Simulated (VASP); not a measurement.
Input of a VASP 6.6.1 run:

File INCAR:

```
ALGO = Normal
EDIFF = 1E-6
EDIFFG = -0.08
ENCUT = 600
GGA = PE
IBRION = 2
ISIF = 3
ISMEAR = 0
LASPH = T
LCHARG = F
LREAL = F
LWAVE = F
NELM = 60
NSW = 36
PREC = Accurate
SIGMA = 0.2
```

File KPOINTS:

```
k-points
0
Gamma
  9 9 3
```

Contents of POSCAR:

```
SiB2
1.0
    2.5219131700      0.0000000000      0.0000000000
   -1.2609565800      2.1840408700      0.0000000000
    0.0000000000      0.0000000000      6.1908937700
Si B
1 2
Direct
    0.0000000000      0.0000000000      0.0000000000
    0.3333333300      0.6666666700      0.6563705200
    0.6666666700      0.3333333300      0.3436294800
```

Potentials or basis: VASP PAW PBE potentials, release 64 (Si, B).

Run with:

```console
$ cat potpaw_PBE.64/Si/POTCAR potpaw_PBE.64/B/POTCAR > POTCAR
$ mpirun -np 1 vasp_std > vasp.out
```

Q: Estimate the band gap on the k mesh.

A: Zero (bands 5 and 6 overlap by 6.53 eV).

Q: Predict the relaxed cell.

A: a = 2.923 Å, b = 2.923 Å, c = 3.441 Å, α = 90.00°, β = 90.00°, γ = 120.00°.

Forces in eV/Å, atoms in the order of the input:
```
Si   0.000  0.000  0.000
B    0.000  0.000 -0.056
B    0.000  0.000  0.056
```

Caveat: the relaxation stopped at a loose force limit of 0.08 eV/Å, so its end isn't a converged minimum.

The PBE cell relaxation behind this (3 atoms in its input) took 2.2 min on one MPI rank of Intel Xeon Platinum 8488C (Sapphire Rapids). The host was shared with other jobs, which can slow a run.
